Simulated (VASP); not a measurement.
# F (P-1) in VASP: further runs

Runs on F. Level: PBE+D3(BJ). Tasks: single point, relaxation of shape and atoms at fixed volume.

Program: VASP 6.6.1. These are calculated values, not measurements. Logs are shortened: lines on timing, memory, paths and dates and some standing lists are left out, and cuts for length are marked.

### 1 The cell of the first run

The typed cell holds 8 atoms: a = 3.489 Å, b = 6.244 Å, c = 6.456 Å, α = 92.22°, β = 92.74°, γ = 91.49°.

### 2 Single point, PBE+D3(BJ) (17.54 Å³/atom)

The input, INCAR:

```
ALGO = Normal
EDIFF = 1E-6
ENCUT = 520
GGA = PE
ISIF = 2
ISMEAR = 0
IVDW = 12
LASPH = True
LCHARG = False
LREAL = False
LWAVE = False
NBANDS = 38
NELM = 100
PREC = Accurate
SIGMA = 0.02
```

The input, KPOINTS:

```
k-points
0
Gamma
  6 4 4
```

The input, POSCAR:

```
F
1.0
    3.4885094391      0.0273446328     -0.0368614311
   -0.2112006973      6.2404967443     -0.0385482185
   -0.2387173285     -0.2187235908      6.4479718008
F
8
Direct
    0.4003229223      0.1653625260      0.3558523468
    0.9451153388      0.7620850384      0.2665638740
    0.9009908893      0.2548455585      0.9325178176
    0.4279202802      0.6387600427      0.7008360656
    0.5720797198      0.3612399573      0.2991639344
    0.0990091107      0.7451544415      0.0674821824
    0.0548846612      0.2379149616      0.7334361260
    0.5996770777      0.8346374740      0.6441476532
```

Potentials or basis: VASP PAW PBE potentials, release 64 (F).

Run with:

```
$ cat potpaw_PBE.64/F/POTCAR > POTCAR
$ mpirun -np 1 vasp_std > vasp.out
```

OUTCAR:

```text
EDIFF = 1E-6
   ENCUT = 520
   GGA = PE
   ISIF = 2
   ISMEAR = 0
   IVDW = 12
   LASPH = True
   LREAL = False
   NELM = 100
   PREC = Accurate
 IVDW          = 12

 ion  position               nearest neighbor table
   1  0.400  0.165  0.356-   5 1.42
   2  0.945  0.762  0.267-   6 1.42
   3  0.901  0.255  0.933-   7 1.42
   4  0.428  0.639  0.701-   8 1.42
   5  0.572  0.361  0.299-   1 1.42
   6  0.099  0.745  0.067-   2 1.42
   7  0.055  0.238  0.733-   3 1.42
   8  0.600  0.835  0.644-   4 1.42

  LATTYP: Found a triclinic cell.
 ALAT       =     7.1902789125
 B/A-ratio  =     0.4852122411
 C/A-ratio  =     0.8684209165
 COS(alpha) =     0.0259222345
 COS(beta)  =     0.0473923273
 COS(gamma) =     0.4423018388

  Lattice vectors:

 A1 = (  -3.2497921106,   0.1913789580,  -6.4111103697)
 A2 = (  -3.4885094391,  -0.0273446328,   0.0368614311)
 A3 = (  -0.2112006973,   6.2404967443,  -0.0385482185)

Analysis of symmetry for initial positions (statically):
=====================================================================
 Subroutine PRICEL returns:
 Original cell was already a primitive cell.

 Routine SETGRP: Setting up the symmetry group for a
 triclinic supercell.

 Subroutine GETGRP returns: Found  2 space group operations
 (whereof  2 operations were pure point group operations)
 out of a pool of  2 trial point group operations.

The static configuration has the point symmetry S_2 .

Analysis of symmetry for dynamics (positions and initial velocities):
=====================================================================
 Subroutine PRICEL returns:
 Original cell was already a primitive cell.

 Routine SETGRP: Setting up the symmetry group for a
 triclinic supercell.

 Subroutine GETGRP returns: Found  2 space group operations
 (whereof  2 operations were pure point group operations)
 out of a pool of  2 trial point group operations.

The dynamic configuration has the point symmetry S_2 .

 Subroutine INISYM returns: Found  2 space group operations
 (whereof  2 operations are pure point group operations),
 and found     1 'primitive' translations

----------------------------------------------------------------------------------------

                                     Primitive cell

  volume of cell :     140.3240

  direct lattice vectors                    reciprocal lattice vectors
     3.488509439  0.027344633 -0.036861431     0.286694451  0.009770375  0.010945449
    -0.211200697  6.240496744 -0.038548219    -0.001199046  0.160236375  0.005391035
    -0.238717328 -0.218723591  6.447971801     0.001631792  0.001013804  0.155182329

  length of vectors
     3.488811345  6.244188603  6.456095284     0.287069628  0.160331522  0.155194219

  position of ions in fractional coordinates (direct lattice)
     0.400322922  0.165362526  0.355852347
     0.945115339  0.762085038  0.266563874
     0.900990889  0.254845559  0.932517818
     0.427920280  0.638760043  0.700836066
     0.572079720  0.361239957  0.299163934
     0.099009111  0.745154441  0.067482182
     0.054884661  0.237914962  0.733436126
     0.599677078  0.834637474  0.644147653

  ion indices of the primitive-cell ions
   primitive index   ion index
                 1           1
                 2           2
                 3           3
                 4           4
                 5           5
                 6           6
                 7           7
                 8           8

----------------------------------------------------------------------------------------

 KPOINTS: k-points

Automatic generation of k-mesh.
 Grid dimensions read from file:
 generate k-points for:    6    4    4

 Generating k-lattice:

  Cartesian coordinates                     Fractional coordinates (reciprocal lattice)
     0.047782408  0.001628396  0.001824241     0.166666667 -0.000000000 -0.000000000
    -0.000299762  0.040059094  0.001347759    -0.000000000  0.250000000  0.000000000
     0.000407948  0.000253451  0.038795582     0.000000000  0.000000000  0.250000000

  Length of vectors
     0.047844938  0.040082880  0.038798555

  Shift w.r.t. Gamma in fractional coordinates (k-lattice)
     0.000000000  0.000000000  0.000000000

 Subroutine IBZKPT returns following result:
 ===========================================

 Found     52 irreducible k-points:

 Following reciprocal coordinates:
            Coordinates               Weight
  0.000000  0.000000  0.000000      1.000000
  0.166667 -0.000000  0.000000      2.000000
  0.333333  0.000000  0.000000      2.000000
  0.500000 -0.000000  0.000000      1.000000
 -0.000000  0.250000  0.000000      2.000000
  0.166667  0.250000  0.000000      2.000000
[... 16 lines left out ...]
  0.333333  0.250000  0.250000      2.000000
  0.500000  0.250000  0.250000      2.000000
 [... further k-points ...]
   k-points           NKPTS =     52   k-points in BZ     NKDIM =     52   number of bands    NBANDS=     38
   number of dos      NEDOS =    301   number of ions     NIONS =      8
   total plane-waves  NPLWV =  64512
   dimension x,y,z NGX =    28 NGY =   48 NGZ =   48
   dimension x,y,z NGXF=    56 NGYF=   96 NGZF=   96
   ions per type =               8
   NGX,Y,Z   is equivalent  to a cutoff of  13.34, 12.78, 12.36 a.u.
   NGXF,Y,Z  is equivalent  to a cutoff of  26.68, 25.56, 24.72 a.u.
 SYSTEM =  unknown system
   PREC   = accura    normal or accurate (medium, high low for compatibility)
   ISTART =      0    job   : 0-new  1-cont  2-samecut
   ICHARG =      2    charge: 1-file 2-atom 10-const
   ISPIN  =      1    spin polarized calculation?
   LNONCOLLINEAR =      F non collinear calculations
   LSORBIT =      F    spin-orbit coupling
   LASPH  =      T    aspherical Exc in radial PAW
   ENCUT  =  520.0 eV  38.22 Ry    6.18 a.u.   6.49 11.61 12.00*2*pi/ulx,y,z
   NELM   =    100;   NELMIN=  2; NELMDL= -5     # of ELM steps
   EDIFF  = 0.1E-05   stopping-criterion for ELM
   LREAL  =      F    real-space projection
   EDIFFG = 0.1E-04   stopping-criterion for IOM
   NSW    =      0    number of steps for IOM
   IBRION =     -1    ionic relax: 0-MD 1-quasi-New 2-CG
   NFREE  =      0    steps in history (QN), initial steepest desc. (CG)
   ISIF   =      2    stress and relaxation
   ISYM   =      2    0-nonsym 1-usesym 2-fastsym
   POTIM  = 0.5000    time-step for ionic-motion
   TEBEG  =    0.0;   TEEND  =   0.0 temperature during run
   PSTRESS=    0.0 pullay stress
   NELECT =      56.0000    total number of electrons
   NUPDOWN=      -1.0000    fix difference up-down
   EMIN   =  10.00;   EMAX   =-10.00  energy-range for DOS
   EFERMI =   0.00;   METHOD = LEGACY
   ISMEAR =     0;   SIGMA  =   0.02  broadening in eV -4-tet -1-fermi 0-gaus
   EFERMI_NEDOS =   21; number of points for ismear=-14 and -15
   IALGO  =     38    algorithm
   IMIX   =      4    mixing-type and parameters
     AMIX     =   0.40;   BMIX     =  1.00
     AMIX_MAG =   1.60;   BMIX_MAG =  1.00
  volume/ion in A,a.u.               =      17.54       118.37
  Fermi-wavevector in a.u.,A,eV,Ry     =   1.205295  2.277678 19.765688  1.452737
  Thomas-Fermi vector in A             =   2.340996
   LORBIT       =      0    0 simple, 1 ext, 2 COOP (PROOUT), +10 PAW based schemes
   GGA     = PE    functional components
   LHFCALC =     F    Hartree Fock is set to
   AEXX    =    0.0000 exact exchange contribution
   IVDW    =    12    specifies the selected vdW correction
   LEPSILON=     F    determine dielectric tensor
   LRPA    =     F    only Hartree local field effects (RPA)
 non-spin polarized calculation
 Gauss-broadening in eV      SIGMA  =   0.02
  energy-cutoff  :      520.00
  volume of cell :      140.32
 maximum number of plane-waves:      3802
 NGX is ok and might be reduce to    28

 number of electron      56.0000008 magnetization

 Free energy of the ion-electron system (eV)
  ---------------------------------------------------
  ext. energy  EPLUGINS =         0.00000000
  ---------------------------------------------------
  free energy    TOTEN  =       -14.60655686 eV

  energy without entropy =      -14.60655686  energy(sigma->0) =      -14.60655686

 E-fermi :  -5.4582     XC(G=0):  -7.2142

 val. band max:       -5.6077962744   @ k =  -0.0000   0.5000   0.0000
 cond. band min:      -2.5463107053   @ k =  -0.0000   0.5000   0.0000
 fundamental gap:      3.0614855691
 Fermi energy:        -5.4581595537

 k-point     1 :       0.0000    0.0000    0.0000
  band No.  band energies     occupation
      1     -30.4342      2.00000
      2     -30.3766      2.00000
      3     -30.2695      2.00000
      4     -30.2560      2.00000
      5     -24.1618      2.00000
      6     -24.1159      2.00000
[... 30 lines left out ...]
     37       7.2624      0.00000
     38       9.0135      0.00000

 k-point     2 :       0.1667   -0.0000    0.0000
  band No.  band energies     occupation
      1     -30.4204      2.00000
      2     -30.3694      2.00000
      3     -30.2623      2.00000
      4     -30.2548      2.00000
      5     -24.1621      2.00000
      6     -24.1086      2.00000
[... 30 lines left out ...]
     37       7.6460      0.00000
     38       9.2130      0.00000

 k-point     3 :       0.3333    0.0000    0.0000
  band No.  band energies     occupation
      1     -30.3905      2.00000
      2     -30.3546      2.00000
      3     -30.2545      2.00000
      4     -30.2476      2.00000
      5     -24.1585      2.00000
      6     -24.0988      2.00000
[... 30 lines left out ...]
     37       8.5842      0.00000
[... 781 lines left out ...]
 k-point    23 :       0.3333    0.2500    0.2500
  band No.  band energies     occupation
      1     -30.3822      2.00000
      2     -30.3616      2.00000
      3     -30.2562      2.00000
      4     -30.2472      2.00000
      5     -24.1814      2.00000
      6     -24.1108      2.00000
[... 30 lines left out ...]
     37       8.6754      0.00000
     38       9.6741      0.00000

 k-point    24 :       0.5000    0.2500    0.2500
  band No.  band energies     occupation
      1     -30.3703      2.00000
      2     -30.3539      2.00000
      3     -30.2523      2.00000
      4     -30.2402      2.00000
      5     -24.1682      2.00000
      6     -24.1043      2.00000
[... 30 lines left out ...]
     37       8.4643      0.00000
     38       8.9251      0.00000

 [... further k-points ...]

------------------------ aborting loop because EDIFF is reached ----------------------------------------

 Edisp (eV)   -0.20905

 E8    (eV) :    -0.0451

  FORCE on cell =-STRESS in cart. coord.  units (eV):
  Direction    XX          YY          ZZ          XY          YZ          ZX
  --------------------------------------------------------------------------------------
  -------------------------------------------------------------------------------------
  Total       0.02319     0.39858     0.59510     0.33090    -0.21182    -0.47417
  in kB       0.26476     4.55088     6.79468     3.77807    -2.41852    -5.41391
  external pressure =        3.87 kB  Pullay stress =        0.00 kB

 VOLUME and BASIS-vectors are now :
 -----------------------------------------------------------------------------
  energy-cutoff  :      520.00
  volume of cell :      140.32
      direct lattice vectors                 reciprocal lattice vectors
     3.488509439  0.027344633 -0.036861431     0.286694451  0.009770375  0.010945449
    -0.211200697  6.240496744 -0.038548219    -0.001199046  0.160236375  0.005391035
    -0.238717328 -0.218723591  6.447971801     0.001631792  0.001013804  0.155182329

 POSITION                                       TOTAL-FORCE (eV/Angst)
 -----------------------------------------------------------------------------------
      1.27666      0.96506      2.27339        -0.147010     -0.318638      0.099434
      3.07246      4.72333      1.65458        -0.151774      0.015484      0.329974
      2.86668      1.41104      5.96981        -0.150657      0.017113      0.331477
      1.19060      3.84459      4.47857        -0.148144     -0.319597      0.098940
      1.84800      2.20453      1.89399         0.148144      0.319597     -0.098940
      0.17191      4.63808      0.40275         0.150657     -0.017113     -0.331477
     -0.03387      1.32579      4.71798         0.151774     -0.015484     -0.329974
      1.76193      5.08406      4.09917         0.147010      0.318638     -0.099434
 -----------------------------------------------------------------------------------
    total drift:                                0.000000      0.000000      0.000000

  FREE ENERGIE OF THE ION-ELECTRON SYSTEM (eV)
  ---------------------------------------------------
  free  energy   TOTEN  =       -14.8156021703 eV

  energy  without entropy=      -14.8156021703  energy(sigma->0) =      -14.81560217
```

It took 98 s on 1 thread of Intel Xeon 6975P-C (Granite Rapids), shared host; peak memory 0.33 GiB.

Results:

```yaml
Free_energy: -14.8156 eV
Pressure: 0.4 GPa
Largest_force: 0.366 eV/Å
Band_gap_on_the_k_mesh: 3.06 eV
Dispersion_energy_per_atom: -0.026 eV
```

Forces in eV/Å, atoms in the order of the input:
```
F   -0.147 -0.319  0.099
F   -0.152  0.015  0.330
F   -0.151  0.017  0.331
F   -0.148 -0.320  0.099
F    0.148  0.320 -0.099
F    0.151 -0.017 -0.331
F    0.152 -0.015 -0.330
F    0.147  0.319 -0.099
```

Stress tensor (GPa, compression positive):
```
 0.03  0.38 -0.54
 0.38  0.46 -0.24
-0.54 -0.24  0.68
```

A k mesh can miss the band edges.

### 3 Single point, PBE+D3(BJ)

This run uses another cell than the first one, of 18.08 Å³/atom.

The input, INCAR:

```
PREC     = Accurate       # precision mode
ENCUT    = 520            # plane-wave cutoff, eV
EDIFF    = 1E-6           # SCF threshold, eV
ISMEAR   = 0              # smearing method
SIGMA    = 0.1            # smearing width, eV
LREAL    = False          # projectors in reciprocal space
LASPH    = True           # aspherical terms in the spheres
NELM     = 80             # most SCF steps
ALGO     = Normal         # electronic algorithm
ISIF     = 2              # what is computed and relaxed
LWAVE    = False          # write WAVECAR
LCHARG   = False          # write CHGCAR
GGA      = PE             # functional
IVDW     = 12             # dispersion correction
NBANDS   = 38             # bands
```

The input, KPOINTS:

```
Automatic mesh
0
Gamma
  6 4 4
```

The input, POSCAR:

```
F
1.0
    3.5403189000      0.0000000000      0.0000000000
   -0.2638642000      6.3184221000      0.0000000000
   -0.1725385000     -0.1772526000      6.4670950000
F
8
Direct
    0.3953630000      0.1646240000      0.3524620000
    0.9463810000      0.7647310000      0.2680850000
    0.8972470000      0.2572130000      0.9303390000
    0.4308430000      0.6390330000      0.7000980000
    0.5691570000      0.3609670000      0.2999020000
    0.1027530000      0.7427870000      0.0696610000
    0.0536190000      0.2352690000      0.7319150000
    0.6046370000      0.8353760000      0.6475380000
```

Potentials or basis: VASP PAW PBE potentials, release 64 (F).

Run with:

```
$ cat potpaw_PBE.64/F/POTCAR > POTCAR
$ mpirun -np 1 vasp_std > vasp.out
```

Wall time 84 s (1 thread of Intel Xeon 6975P-C (Granite Rapids), shared host); peak memory 0.34 GiB.

Results (log left out):

```
Free energy                : -14.8173 eV
Pressure                   : 0.3 GPa
Largest force              : 0.377 eV/Å
Band gap on the k mesh     : 3.09 eV
Dispersion energy per atom : -0.025 eV
```

Forces in eV/Å, atoms in the order of the input:
```
F   -0.153 -0.331  0.092
F   -0.154  0.027  0.332
F   -0.154  0.027  0.333
F   -0.154 -0.331  0.094
F    0.154  0.331 -0.094
F    0.154 -0.027 -0.333
F    0.154 -0.027 -0.332
F    0.153  0.331 -0.092
```

Stress tensor (GPa, compression positive):
```
-0.07  0.38 -0.55
 0.38  0.41 -0.19
-0.55 -0.19  0.56
```

Levels at points of the mesh, in eV from the valence-band top:
```
           k point  band 26  band 27  band 28  band 29  band 30  band 31
(0.00, 0.00, 0.00)    -0.15    -0.07    -0.03     3.20     3.33     3.48
(0.50, 0.00, 0.00)    -0.08    -0.06    -0.05     3.27     3.32     3.43
(0.00, 0.50, 0.00)    -0.15    -0.09     0.00     3.09     3.35     3.43
(0.50, 0.50, 0.00)    -0.10    -0.07    -0.06     3.30     3.38     3.44
(0.00, 0.00, 0.50)    -0.16    -0.10    -0.08     3.28     3.37     3.40
(0.50, 0.00, 0.50)    -0.07    -0.05    -0.02     3.20     3.27     3.47
(0.00, 0.50, 0.50)    -0.16    -0.08    -0.07     3.15     3.30     3.44
(0.50, 0.50, 0.50)    -0.08    -0.08    -0.05     3.21     3.33     3.50
```

(Continued in part 2 of 2.)
